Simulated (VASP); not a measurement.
Write the native input for VASP 6.6.1 that does the following.

```
Task                   : single point
Functional             : PBE
Potentials or basis    : VASP PAW PBE potentials, release 64 (Si, Sb, S)
Cutoff                 : 500 eV
k mesh                 : 4 × 4 × 4
Occupations            : gaussian, width 0.2 eV
Spin                   : no spin polarisation
Dipole correction      : no
Further INCAR settings : ALGO = Normal; EDIFF = 1e-06; NBANDS = 22
```

The structure of SiSbS3 lies in POSCAR:

```
SiSbS3
1.0
    4.5766397168      0.0000000000      0.0000000000
    0.0000000000      4.5766397168      0.0000000000
    0.0000000000      0.0000000000      4.5766397168
Si Sb S
1 1 3
Direct
    0.5000000000      0.5000000000      0.5000000000
    0.0000000000      0.0000000000      0.0000000000
    0.0000000000      0.5000000000      0.5000000000
    0.5000000000      0.0000000000      0.5000000000
    0.5000000000      0.5000000000      0.0000000000
```

The cell was generated, and may not be a known phase.

These files were run (other wordings do the same):

INCAR

```
PREC = Accurate ; ENCUT = 500
EDIFF = 1E-6 ; ISMEAR = 0
SIGMA = 0.2 ; LREAL = F
LASPH = T ; NELM = 120
ALGO = Normal ; ISIF = 2
LWAVE = F ; LCHARG = F
GGA = PE ; NBANDS = 22
GGA_COMPAT = F
```

KPOINTS

```
regular mesh
0
Gamma
  4 4 4
```

Potentials or basis: VASP PAW PBE potentials, release 64 (Si, Sb, S).

Launch:

```sh
$ cat potpaw_PBE.64/Si/POTCAR potpaw_PBE.64/Sb/POTCAR potpaw_PBE.64/S/POTCAR > POTCAR
$ mpirun -np 1 vasp_std > vasp.out
```

Results of the run:

```yaml
Pressure: -0.1 GPa
Band_gap_on_the_k_mesh: zero (an odd number of electrons rules out a gap without spin polarisation)
```

Caveat: spin-orbit coupling is left out, which moves the levels of the heavy elements; an odd number of electrons without spin polarisation forces a metal; a magnetic or distorted state may lie lower.

Run time: 13 s on 1 thread of Intel Xeon 8481C (shared host), peak memory 0.21 GiB.
